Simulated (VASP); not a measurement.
# C in VASP: single point with PBE

Aim: the single point of C with PBE.

Everything below comes from runs of VASP 6.6.1. Logs are shortened: lines on timing, memory, paths and dates and some standing lists are left out, and cuts for length are marked.

## Step 1: The cell of the first run

The cell holds a slab with vacuum, 6 atoms: a = 2.526 Å, b = 2.526 Å, c = 26.302 Å, α = 90.00°, β = 90.00°, γ = 90.00°.

## Step 2: Single point, PBE

The input, INCAR:

```
PREC     = Accurate       # precision mode
ENCUT    = 520            # plane-wave cutoff, eV
EDIFF    = 1E-6           # SCF threshold, eV
ISMEAR   = 0              # smearing method
SIGMA    = 0.03           # smearing width, eV
LREAL    = F              # projectors in reciprocal space
LASPH    = T              # aspherical terms in the spheres
NELM     = 120            # most SCF steps
ALGO     = Normal         # electronic algorithm
ISIF     = 2              # what is computed and relaxed
LWAVE    = F              # write WAVECAR
LCHARG   = F              # write CHGCAR
LDIPOL   = T            
IDIPOL   = 3            
DIPOL    = 0.5 0.5 0.500
GGA      = PE             # functional
NBANDS   = 21             # bands
GGA_COMPAT= F            
NELMDL   = -8
```

The input, KPOINTS:

```
Automatic mesh
0
Gamma
  10 10 1
```

The input, POSCAR:

```
C
1.0
    2.5255209687      0.0000000000      0.0000000000
    0.0000000000      2.5255209687      0.0000000000
    0.0000000000      0.0000000000     26.3024016157
C
6
Direct
    0.0000000000      0.0000000000      0.4182127610
    0.0000000000      0.5000000000      0.4477205978
    0.5000000000      0.5000000000      0.4836260165
    0.5000000000      1.0000000000      0.5163739326
    0.0000000000      0.0000000000      0.5522793738
    0.0000000000      0.5000000000      0.5817872390
```

Potentials or basis: VASP PAW PBE potentials, release 64 (C).

Run with:

```
cat potpaw_PBE.64/C/POTCAR > POTCAR
mpirun -np 1 vasp_std > vasp.out
```

OUTCAR:

```text
PREC = Accurate
   ENCUT = 520
   EDIFF = 1E-6
   ISMEAR = 0
   LREAL = F
   LASPH = T
   NELM = 120
   ISIF = 2
   GGA = PE
   NELMDL = -8

 ion  position               nearest neighbor table
   1  0.000  0.000  0.418-   2 1.48   2 1.48
   2  0.000  0.500  0.448-   1 1.48   1 1.48   3 1.58   3 1.58
   3  0.500  0.500  0.484-   4 1.53   4 1.53   2 1.58   2 1.58
   4  0.500  0.000  0.516-   3 1.53   3 1.53   5 1.58   5 1.58
   5  0.000  0.000  0.552-   6 1.48   6 1.48   4 1.58   4 1.58
   6  0.000  0.500  0.582-   5 1.48   5 1.48

  LATTYP: Found a simple tetragonal cell.
 ALAT       =     2.5255209687
 C/A-ratio  =    10.4146439256

  Lattice vectors:

 A1 = (   2.5255209687,   0.0000000000,   0.0000000000)
 A2 = (   0.0000000000,   2.5255209687,   0.0000000000)
 A3 = (   0.0000000000,   0.0000000000,  26.3024016157)

Analysis of symmetry for initial positions (statically):
=====================================================================
 Subroutine PRICEL returns:
 Original cell was already a primitive cell.

 Routine SETGRP: Setting up the symmetry group for a
 simple tetragonal supercell.

 Subroutine GETGRP returns: Found  8 space group operations
 (whereof  4 operations were pure point group operations)
 out of a pool of 16 trial point group operations.

The static configuration has the point symmetry C_2v.
 The point group associated with its full space group is D_2h.

Analysis of symmetry for dynamics (positions and initial velocities):
=====================================================================
 Subroutine PRICEL returns:
 Original cell was already a primitive cell.

 Routine SETGRP: Setting up the symmetry group for a
 simple tetragonal supercell.

 Subroutine GETGRP returns: Found  8 space group operations
 (whereof  4 operations were pure point group operations)
 out of a pool of 16 trial point group operations.

The dynamic configuration has the point symmetry C_2v.
 The point group associated with its full space group is D_2h.

 Subroutine INISYM returns: Found  8 space group operations
 (whereof  4 operations are pure point group operations),
 and found     1 'primitive' translations

----------------------------------------------------------------------------------------

                                     Primitive cell

  volume of cell :     167.7635

  direct lattice vectors                    reciprocal lattice vectors
     2.525520969  0.000000000  0.000000000     0.395957908  0.000000000  0.000000000
     0.000000000  2.525520969  0.000000000     0.000000000  0.395957908  0.000000000
     0.000000000  0.000000000 26.302401616     0.000000000  0.000000000  0.038019342

  length of vectors
     2.525520969  2.525520969 26.302401616     0.395957908  0.395957908  0.038019342

  position of ions in fractional coordinates (direct lattice)
     0.000000000  0.000000000  0.418212761
     0.000000000  0.500000000  0.447720598
     0.500000000  0.500000000  0.483626016
     0.500000000  0.000000000  0.516373933
     0.000000000  0.000000000  0.552279374
     0.000000000  0.500000000  0.581787239

  ion indices of the primitive-cell ions
   primitive index   ion index
                 1           1
                 2           2
                 3           3
                 4           4
                 5           5
                 6           6

----------------------------------------------------------------------------------------

 KPOINTS: Automatic mesh

Automatic generation of k-mesh.
 Grid dimensions read from file:
 generate k-points for:   10   10    1

 Generating k-lattice:

  Cartesian coordinates                     Fractional coordinates (reciprocal lattice)
     0.039595791  0.000000000  0.000000000     0.100000000  0.000000000  0.000000000
     0.000000000  0.039595791  0.000000000     0.000000000  0.100000000  0.000000000
     0.000000000  0.000000000  0.038019342     0.000000000  0.000000000  1.000000000

  Length of vectors
     0.039595791  0.039595791  0.038019342

  Shift w.r.t. Gamma in fractional coordinates (k-lattice)
     0.000000000  0.000000000  0.000000000

 Subroutine IBZKPT returns following result:
 ===========================================

 Found     36 irreducible k-points:

 Following reciprocal coordinates:
            Coordinates               Weight
  0.000000  0.000000  0.000000      1.000000
  0.100000  0.000000  0.000000      2.000000
  0.000000  0.100000  0.000000      2.000000
  0.200000  0.000000  0.000000      2.000000
  0.000000  0.200000  0.000000      2.000000
  0.300000  0.000000  0.000000      2.000000
[... 16 lines left out ...]
 -0.200000  0.300000  0.000000      4.000000
  0.400000  0.200000  0.000000      4.000000
 [... further k-points ...]
   k-points           NKPTS =     36   k-points in BZ     NKDIM =     36   number of bands    NBANDS=     21
   number of dos      NEDOS =    301   number of ions     NIONS =      6
   total plane-waves  NPLWV =  78400
   dimension x,y,z NGX =    20 NGY =   20 NGZ =  196
   dimension x,y,z NGXF=    40 NGYF=   40 NGZF=  392
   ions per type =               6
   NGX,Y,Z   is equivalent  to a cutoff of  13.17, 13.17, 12.39 a.u.
   NGXF,Y,Z  is equivalent  to a cutoff of  26.33, 26.33, 24.78 a.u.
 SYSTEM =  unknown system
   PREC   = accura    normal or accurate (medium, high low for compatibility)
   ISTART =      0    job   : 0-new  1-cont  2-samecut
   ICHARG =      2    charge: 1-file 2-atom 10-const
   ISPIN  =      1    spin polarized calculation?
   LNONCOLLINEAR =      F non collinear calculations
   LSORBIT =      F    spin-orbit coupling
   LASPH  =      T    aspherical Exc in radial PAW
   ENCUT  =  520.0 eV  38.22 Ry    6.18 a.u.   4.70  4.70 48.91*2*pi/ulx,y,z
   NELM   =    120;   NELMIN=  2; NELMDL= -8     # of ELM steps
   EDIFF  = 0.1E-05   stopping-criterion for ELM
   LREAL  =      F    real-space projection
   EDIFFG = 0.1E-04   stopping-criterion for IOM
   NSW    =      0    number of steps for IOM
   IBRION =     -1    ionic relax: 0-MD 1-quasi-New 2-CG
   NFREE  =      0    steps in history (QN), initial steepest desc. (CG)
   ISIF   =      2    stress and relaxation
   ISYM   =      2    0-nonsym 1-usesym 2-fastsym
   POTIM  = 0.5000    time-step for ionic-motion
   TEBEG  =    0.0;   TEEND  =   0.0 temperature during run
   PSTRESS=    0.0 pullay stress
   NELECT =      24.0000    total number of electrons
   NUPDOWN=      -1.0000    fix difference up-down
   EMIN   =  10.00;   EMAX   =-10.00  energy-range for DOS
   EFERMI =   0.00;   METHOD = LEGACY
   ISMEAR =     0;   SIGMA  =   0.03  broadening in eV -4-tet -1-fermi 0-gaus
   EFERMI_NEDOS =   21; number of points for ismear=-14 and -15
   IALGO  =     38    algorithm
   IMIX   =      4    mixing-type and parameters
     AMIX     =   0.40;   BMIX     =  1.00
     AMIX_MAG =   1.60;   BMIX_MAG =  1.00
  volume/ion in A,a.u.               =      27.96       188.69
  Fermi-wavevector in a.u.,A,eV,Ry     =   0.856208  1.617999  9.974332  0.733093
  Thomas-Fermi vector in A             =   1.973075
   LORBIT       =      0    0 simple, 1 ext, 2 COOP (PROOUT), +10 PAW based schemes
   GGA     = PE    functional components
   LHFCALC =     F    Hartree Fock is set to
   AEXX    =    0.0000 exact exchange contribution
   IVDW    =     0    specifies the selected vdW correction
   LEPSILON=     F    determine dielectric tensor
   LRPA    =     F    only Hartree local field effects (RPA)
 non-spin polarized calculation
 Gauss-broadening in eV      SIGMA  =   0.03
  energy-cutoff  :      520.00
  volume of cell :      167.76
 maximum number of plane-waves:      4581
   NGX =  9   NGY =  9   NGZ = 97

 number of electron      24.0000000 magnetization

 dipolmoment           0.000000      0.000000      0.000008 electrons x Angstroem

 Free energy of the ion-electron system (eV)
  ---------------------------------------------------
  ext. energy  EPLUGINS =         0.00000000
  ---------------------------------------------------
  free energy    TOTEN  =       -47.91283088 eV

  energy without entropy =      -47.91091832  energy(sigma->0) =      -47.91187460

 E-fermi :  -3.6754     XC(G=0):  -3.5257

 val. band max:       -3.6940196899   @ k =   0.5000   0.1000   0.0000
 cond. band min:      -3.6697078422   @ k =   0.2000   0.1000   0.0000
 fundamental gap:      0.0243118478
 Fermi energy:        -3.6753732839

 k-point     1 :       0.0000    0.0000    0.0000
  band No.  band energies     occupation
      1     -24.6163      2.00000
      2     -22.0892      2.00000
      3     -18.1730      2.00000
      4     -13.2415      2.00000
      5      -9.9650      2.00000
      6      -9.2531      2.00000
[... 13 lines left out ...]
     20       3.6932      0.00000
     21       4.2212      0.00000

 k-point     2 :       0.1000    0.0000    0.0000
  band No.  band energies     occupation
      1     -24.4349      2.00000
      2     -21.9205      2.00000
      3     -18.0692      2.00000
      4     -13.1567      2.00000
      5     -10.3865      2.00000
      6      -9.8332      2.00000
[... 13 lines left out ...]
     20       3.9268      0.00000
     21       4.4500      0.00000

 k-point     3 :       0.0000    0.1000    0.0000
  band No.  band energies     occupation
      1     -24.4350      2.00000
      2     -21.9176      2.00000
      3     -18.0082      2.00000
      4     -13.2644      2.00000
      5     -10.7484      2.00000
      6      -9.4555      2.00000
[... 13 lines left out ...]
     20       3.8561      0.00000
     21       4.4297      0.00000

 k-point     4 :       0.2000    0.0000    0.0000
  band No.  band energies     occupation
      1     -23.8940      2.00000
      2     -21.4234      2.00000
      3     -17.8343      2.00000
      4     -13.0323      2.00000
      5     -12.3151      2.00000
      6      -9.6564      2.00000
[... 13 lines left out ...]
     20       4.6145      0.00000
     21       4.7363      0.00000

 k-point     5 :       0.0000    0.2000    0.0000
  band No.  band energies     occupation
      1     -23.8938      2.00000
      2     -21.4089      2.00000
      3     -17.5152      2.00000
      4     -14.0030      2.00000
      5     -11.6188      2.00000
      6     -11.4195      2.00000
[... 13 lines left out ...]
     20       5.0445      0.00000
     21       5.1035      0.00000
[... 382 lines left out ...]
     20       5.6482      0.00000
     21       5.8731      0.00000

 k-point    22 :       0.3000    0.2000    0.0000
  band No.  band energies     occupation
      1     -22.2957      2.00000
      2     -19.9783      2.00000
      3     -17.2252      2.00000
      4     -13.4142      2.00000
      5     -13.2396      2.00000
      6     -11.5770      2.00000
[... 13 lines left out ...]
     20       6.6396      0.00000
     21       6.7988      0.00000

 k-point    23 :      -0.2000    0.3000    0.0000
  band No.  band energies     occupation
      1     -22.2932      2.00000
      2     -19.9512      2.00000
      3     -16.4068      2.00000
      4     -15.2815      2.00000
      5     -13.1155      2.00000
      6     -11.1656      2.00000
[... 13 lines left out ...]
     20       6.6011      0.00000
     21       6.8269      0.00000

 k-point    24 :       0.4000    0.2000    0.0000
  band No.  band energies     occupation
      1     -21.0971      2.00000
      2     -19.0535      2.00000
      3     -18.1487      2.00000
      4     -14.3815      2.00000
      5     -13.6269      2.00000
      6     -11.2989      2.00000
[... 13 lines left out ...]
     20       7.5239      0.00000
     21       7.7984      0.00000

 [... further k-points ...]

------------------------ aborting loop because EDIFF is reached ----------------------------------------

 vacuum level on the upper side and lower side of the slab       (xc-potential included)        -0.009        -0.009

  FORCE on cell =-STRESS in cart. coord.  units (eV):
  Direction    XX          YY          ZZ          XY          YZ          ZX
  --------------------------------------------------------------------------------------
  -------------------------------------------------------------------------------------
  Total       -5.6231798     -0.6201045      0.1159492      0.0000000      0.0000000      0.0000000
  in kB      -53.7025851     -5.9221322      1.1073398      0.0000000      0.0000000      0.0000000
  external PRESSURE =     -19.5057925 kB  Pullay stress =       0.0000000 kB

 VOLUME and BASIS-vectors are now :
 -----------------------------------------------------------------------------
  energy-cutoff  :      520.00
  volume of cell :      167.76
      direct lattice vectors                 reciprocal lattice vectors
     2.525520969  0.000000000  0.000000000     0.395957908  0.000000000  0.000000000
     0.000000000  2.525520969  0.000000000     0.000000000  0.395957908  0.000000000
     0.000000000  0.000000000 26.302401616     0.000000000  0.000000000  0.038019342

 POSITION                                       TOTAL-FORCE (eV/Angst)
 -----------------------------------------------------------------------------------
      0.00000      0.00000     11.00000         0.000000      0.000000     -0.048478
      0.00000      1.26276     11.77613         0.000000      0.000000      0.023662
      1.26276      1.26276     12.72053         0.000000      0.000000     -0.015029
      1.26276      0.00000     13.58187         0.000000      0.000000      0.015029
      0.00000      0.00000     14.52627         0.000000      0.000000     -0.023662
      0.00000      1.26276     15.30240         0.000000      0.000000      0.048478
 -----------------------------------------------------------------------------------
    total drift:                                0.000000      0.000000      0.001537

  FREE ENERGIE OF THE ION-ELECTRON SYSTEM (eV)
  ---------------------------------------------------
  free  energy   TOTEN  =       -47.9128308758 eV

  energy  without entropy=      -47.9109183174  energy(sigma->0) =      -47.91187460

 vacuum level on the upper side and lower side of the slab         3.470         3.470
```

It took 3.5 min on 1 thread of Intel Xeon 8481C, shared host; peak memory 0.29 GiB.

Results:

* Free energy: -47.9128 eV
* Largest force: 0.048 eV/Å
* Band gap on the k mesh: zero (bands 12 and 13 overlap by 0.77 eV)

Forces on the atoms (eV/Å):
```
C    0.000  0.000 -0.048
C    0.000  0.000  0.024
C    0.000  0.000 -0.015
C    0.000  0.000  0.015
C    0.000  0.000 -0.024
C    0.000  0.000  0.048
```

Levels at points of the mesh, in eV from the Fermi level:
```
           k point  band 9  band 10  band 11  band 12  band 13  band 14  band 15  band 16
(0.00, 0.00, 0.00)   -3.11    -2.13    -0.80     0.36     2.28     4.41     4.62     4.83
(0.50, 0.00, 0.00)   -3.67    -3.64    -1.51    -0.07     0.27     1.00     7.68     8.69
(0.00, 0.50, 0.00)   -2.83    -2.83    -1.31    -1.31     3.85     3.85     8.10     8.10
(0.50, 0.50, 0.00)   -7.00    -7.00    -1.88    -1.88    -0.26    -0.25     7.13     7.13
```

The gap in the log of VASP goes by the Fermi energy; the results here count the filled bands.